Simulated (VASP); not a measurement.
Input of a VASP 6.6.1 run:

File INCAR:

```
SYSTEM = MgBrF
PREC = Accurate
ENCUT = 520
EDIFF = 1E-7
ISMEAR = -1
SIGMA = 0.02
LREAL = .False.
LASPH = .True.
NELM = 80
ALGO = Normal
ISIF = 2
LWAVE = .False.
LCHARG = .True.
LDIPOL = .True.
IDIPOL = 3
DIPOL = 0.5 0.5 0.306
GGA = CA
LELF = .True.
LVHAR = .True.
LVACPOTAV = .True.
NBANDS = 15
```

File KPOINTS:

```
regular mesh
0
Gamma
  12 12 1
  0 0 0
```

Contents of POSCAR:

```
MgBrF
1.0
    3.3373977992      0.0000000000      0.0000000000
   -1.6686988996      2.8902712766      0.0000000000
    0.0000000000      0.0000000000     29.3741521600
Mg F Br
1 1 1
Direct
    0.3333333333      0.6666666667      0.3153557231
    0.6666666667      0.3333333333      0.3485444617
    0.6666666667      0.3333333333      0.2552752813
```

Potentials or basis: VASP PAW LDA potentials, release 64 (Mg, F, Br).

Command:

```bash
$ cat potpaw_LDA.64/Mg/POTCAR potpaw_LDA.64/F/POTCAR potpaw_LDA.64/Br/POTCAR > POTCAR
$ mpirun -np 1 vasp_std > vasp.out
```

Estimate the ionisation potential of the upper face.

5.08 eV.

Estimate the band gap on the k mesh.

1.57 eV.

Predict the largest force.

0.030 eV/Å.

Forces on the atoms (eV/Å):
```
Mg   0.000  0.000  0.006
F    0.000  0.000 -0.030
Br   0.000  0.000  0.024
```

Run time: the LDA single point behind this (3 atoms in its input) took 2.3 min on one MPI rank of Intel Xeon Platinum 8259CL (Skylake/Cascade Lake). The host was shared with other jobs.
